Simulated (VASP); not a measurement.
**TiTe2: single point with r2SCAN**

Crystal: TiTe2.

```
CELL_PARAMETERS angstrom
3.77700 0.00000 0.00000
-1.88850 3.27098 0.00000
0.00000 0.00000 6.49800
ATOMIC_POSITIONS crystal
Ti 0.00000 0.00000 0.00000
Te 0.66667 0.33333 0.26280
Te 0.33333 0.66667 0.73720
```

```yaml
Program: VASP 6.6.1
Task: single point
Functional: r2SCAN
Potentials_or_basis: VASP PAW PBE potentials, release 64 (Ti_sv, Te)
Cutoff: 550 eV
k_mesh: 6 × 6 × 4
Occupations: gaussian, width 0.1 eV
Spin: no spin polarisation
Dipole_correction: no
Further_INCAR_settings: ALGO = Normal; EDIFF = 1e-06; NBANDS = 19
```

The pressure is 1.0 GPa, the largest force is 0.207 eV/Å and the band gap on the k mesh is zero (bands 12 and 13 overlap by 0.65 eV).

Forces on the atoms (eV/Å):
```
Ti   0.000  0.000  0.000
Te   0.000  0.000 -0.207
Te   0.000  0.000  0.207
```

Stress tensor (GPa, compression positive):
```
1.20 0.00 0.00
0.00 1.20 0.00
0.00 0.00 0.68
```

Levels at points of the mesh, in eV from the Fermi level:
```csv
k point,band 8,band 9,band 10,band 11,band 12,band 13,band 14,band 15,band 16,band 17
"(0.00, 0.00, 0.00)",-1.94,-1.94,0.41,0.41,0.43,0.45,0.96,0.96,3.08,3.08
"(0.50, 0.00, 0.00)",-3.97,-2.96,-2.60,-2.03,-1.35,0.06,1.22,1.61,2.46,3.36
"(0.00, 0.00, 0.50)",-2.84,-1.87,-1.87,0.40,0.40,0.63,0.63,1.14,3.52,3.52
"(0.50, 0.00, 0.50)",-4.84,-2.67,-2.30,-1.18,-0.82,-0.21,1.21,1.58,2.61,3.53
```

Wall time 3 min on 1 thread of Intel Xeon 8481C (shared host), peak memory 0.23 GiB.

Caveat: the PAW data sets were made with another functional, which shifts forces and pressure a little; spin-orbit coupling is left out, which moves the levels of the heavy elements.
